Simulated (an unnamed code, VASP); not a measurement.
TlO2: VASP beside the unnamed code

INCAR

```
SYSTEM = TlO2
  ALGO = Normal
  EDIFF = 1E-7
  EDIFFG = -0.04
  ENCUT = 600
  GGA = PE
  IBRION = 2
  ISIF = 3
  ISMEAR = 0
  LASPH = .TRUE.
  LCHARG = .FALSE.
  LREAL = .FALSE.
  LWAVE = .FALSE.
  NELM = 100
  NSW = 90
  PREC = Accurate
  SIGMA = 0.1
```

File KPOINTS:

```
k-points
0
G
  4 4 4
  0 0 0
```

File POSCAR:

```
TlO2
1.0
    0.0000000000      3.8296305693      3.9261450980
    3.5448176910      0.0000000000      3.9261450980
    3.5448176910      3.8296305693      0.0000000000
Tl O
2 4
Direct
    0.2500000000      0.2500000000      0.7500000000
    0.7500000000      0.7500000000      0.2500000000
    0.3692137924      0.6307862076      0.3692137924
    0.6307862076      0.3692137924      0.6307862076
    0.8608805197      0.1391194803      0.8608805197
    0.1391194803      0.8608805197      0.1391194803
```

Input for the unnamed code:

```yaml
crystal:
  lattice:
    - [0.0, 3.8296305693, 3.926145098]
    - [3.544817691, 0.0, 3.926145098]
    - [3.544817691, 3.8296305693, 0.0]
  atoms:
    - { symbol: Tl, position: [0.25, 0.25, 0.75] }
    - { symbol: Tl, position: [0.75, 0.75, 0.25] }
    - { symbol: O, position: [0.3692137924, 0.6307862076, 0.3692137924] }
    - { symbol: O, position: [0.6307862076, 0.3692137924, 0.6307862076] }
    - { symbol: O, position: [0.8608805197, 0.1391194803, 0.8608805197] }
    - { symbol: O, position: [0.1391194803, 0.8608805197, 0.1391194803] }
basis:
  ecutwfc: 420
kpoints:
  mp_grid: { grid: [4, 4, 4] }
hamiltonian:
  xc: pbe
scf:
  occupations: { method: gaussian, width: 0.1 }
  lower_state_search: "off"
output:
  forces: true
  stress: true
  eigenvalues: true
relax:
  adjacent_minimum: "off"
  f_tol: 0.04
  max_steps: 70
  cell: { stress_tol: 0.4 }
```

Alike in both runs: task relaxation of cell and atoms; functional PBE; k mesh 4 × 4 × 4; occupations gaussian, width 0.1 eV; no spin polarisation.

|  | VASP | unnamed code |
| --- | --- | --- |
| version | VASP 6.6.1 | unnamed code |
| potentials or method | VASP PAW PBE potentials, release 64 (Tl_d, O), cutoff 600 eV | scalar-relativistic, plane waves, PAW |
| valence electrons in the cell | 50 | 50 |

|  | VASP | unnamed code | unnamed code less VASP |
| --- | --- | --- | --- |
| gap on the k mesh at the Fermi level, each at its own relaxed structure (eV) | none | none | - |
| relaxed volume (Å³/atom) | 22.89 | 21.91 | -0.982 |
| relaxed cell length with the largest relative difference (Å) | 5.591 | 5.463 | -0.1282 |

A gap of «none» marks a metal or a gap that the smearing closes.

The k mesh is coarse, so the values compare programs but aren't converged. Spin-orbit coupling is off throughout. Noted on VASP's run: the volume moved by over 15 %.

Run times:

- unnamed code: 27 s of wall time on 1 thread of an Intel Xeon 6975P-C (Granite Rapids), started by `dft run input.yaml --threads 1 --pin off --max-ram 2560MiB --backend cpu --events-out ev --progress --plain --runs-dir out`.

Each time is that of a single run on a host shared with other jobs, which can slow it. The unnamed code's time covers its whole relaxation, of 13 steps. The unnamed code was a development build.
